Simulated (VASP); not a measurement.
GeB18N17 (a cell with a defect), 36 atoms in the cell. The cell holds a defect, 36 atoms: a = 7.495 Å, b = 7.495 Å, c = 6.636 Å, α = 90.00°, β = 90.00°, γ = 120.00°. 

* Program: VASP 6.6.1
* Task: electric field gradients
* Functional: PBE
* Potentials or basis: VASP PAW PBE potentials, release 64 (B, Ge_d, N)
* Cutoff: 520 eV
* k mesh: 3 × 3 × 3
* Occupations: fermi-dirac, width 0.01 eV
* Spin: no spin polarisation
* Dipole correction: no
* Charge: -1
* Further INCAR settings: LREAL = Auto; ALGO = Normal; EDIFF = 1e-08; NBANDS = 100; NELECT = 154.0

Potentials or basis: VASP PAW PBE potentials, release 64 (B, Ge_d, N).

Run with:

```bash
$ cat potpaw_PBE.64/B/POTCAR potpaw_PBE.64/Ge_d/POTCAR potpaw_PBE.64/N/POTCAR > POTCAR
$ mpirun -np 1 vasp_std > vasp.out
```

Hardware: 1 thread of Intel Xeon 8481C (shared host).

**Question.** How long does it take, and how much memory?

**Answer.** Run time: 8 min on 1 thread of Intel Xeon 8481C, with other jobs on the host, peak memory 0.46 GiB. Counts: scf iterations 19, k points 6.
